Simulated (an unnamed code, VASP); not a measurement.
# One calculation of AlGaN2, two programs

```
Al Ga N
1.0
    -3.17381    0.00000    0.00000
     0.00000    5.49081    0.00002
     1.58690   -2.74542   -5.13971
Al Ga N
2 2 4
Direct
  0.00194 0.33443 0.00388
  0.74946 0.41531 0.49891
  0.49870 0.83209 0.99740
  0.25121 0.91936 0.50242
  0.81545 0.15659 0.63091
  0.30679 0.63247 0.61358
  0.56228 0.23513 0.12456
  0.06017 0.72062 0.12034
```

Alike in both runs: functional PBE; k mesh 8 × 6 × 8; occupations gaussian, width 0.02 eV; no spin polarisation.

The unnamed code relaxed the structure, and its values are those at the end. VASP's run is a single point on that final structure, the one shown.

```csv
,VASP,unnamed code
version,VASP 6.6.1,unnamed code
potentials or method,"VASP PAW PBE potentials, release 64 (Al, Ga_d, N)","scalar-relativistic, plane waves, PAW"
plane-wave cutoff (eV),600,420
valence electrons in the cell,52,52
```

VASP gave:

- gap on the k mesh at the Fermi level (eV): 2.77
- least direct gap on the mesh (eV): 2.77
- pressure (GPa): -0.2
- rms of the force components (eV/Å): 0.007

Question: What did the unnamed code give for the same quantities?

Answer: gap on the k mesh at the Fermi level (eV): 2.76; least direct gap on the mesh (eV): 2.76; pressure (GPa): 0.0; rms of the force components (eV/Å): 0.000.

How long it took:

- unnamed code: 23 s of wall time on 8 threads of an Arm Neoverse V1, started by `dft run input.yaml --threads 8 --pin off --max-ram 22528MiB --backend cpu --events-out ev --progress --plain --runs-dir out`.

Each run was timed once on a shared host, so it is rough. The unnamed code's time covers its whole relaxation, of 5 steps. The unnamed code was a development build.
